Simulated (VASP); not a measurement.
**TiCdS3: single point with PBEsol**

TiCdS3:

```
Cd Ti S
1.0
     4.66480    0.00000    0.00000
     0.00000    4.66480    0.00000
     0.00000    0.00000    4.66480
Cd Ti S
1 1 3
Cartesian
  0.0000 0.0000 0.0000
  2.3324 2.3324 2.3324
  2.3324 2.3324 0.0000
  2.3324 0.0000 2.3324
  0.0000 2.3324 2.3324
```

```
Program             : VASP 6.6.1
Task                : single point
Functional          : PBEsol
Potentials or basis : VASP PAW PBE potentials, release 64 (Cd, Ti_sv, S)
Cutoff              : 500 eV
k mesh              : 4 × 4 × 4
Occupations         : gaussian, width 0.05 eV
Spin                : no spin polarisation
```

The pressure is 0.1 GPa and the band gap on the k mesh is zero (bands 21 and 22 overlap by 0.78 eV).

Levels at points of the mesh, in eV from the Fermi level:
```tsv
k point	band 18	band 19	band 20	band 21	band 22	band 23	band 24	band 25
(0.00, 0.00, 0.00)	-1.08	-1.08	-0.31	-0.31	-0.31	0.03	0.03	0.03
(0.50, 0.00, 0.00)	-2.95	-1.52	-0.40	-0.40	0.06	1.66	1.73	2.04
(0.50, 0.50, 0.00)	-2.55	-2.36	-2.36	0.33	0.48	2.13	2.13	2.35
(0.50, 0.50, 0.50)	-3.73	-1.69	0.47	0.47	0.47	2.01	2.01	2.01
```

It took 25 s on 1 thread of Intel Xeon 8481C, with other jobs on the host, peak memory 0.21 GiB.

Caveat: the PAW data sets were made with another functional, which shifts forces and pressure a little.
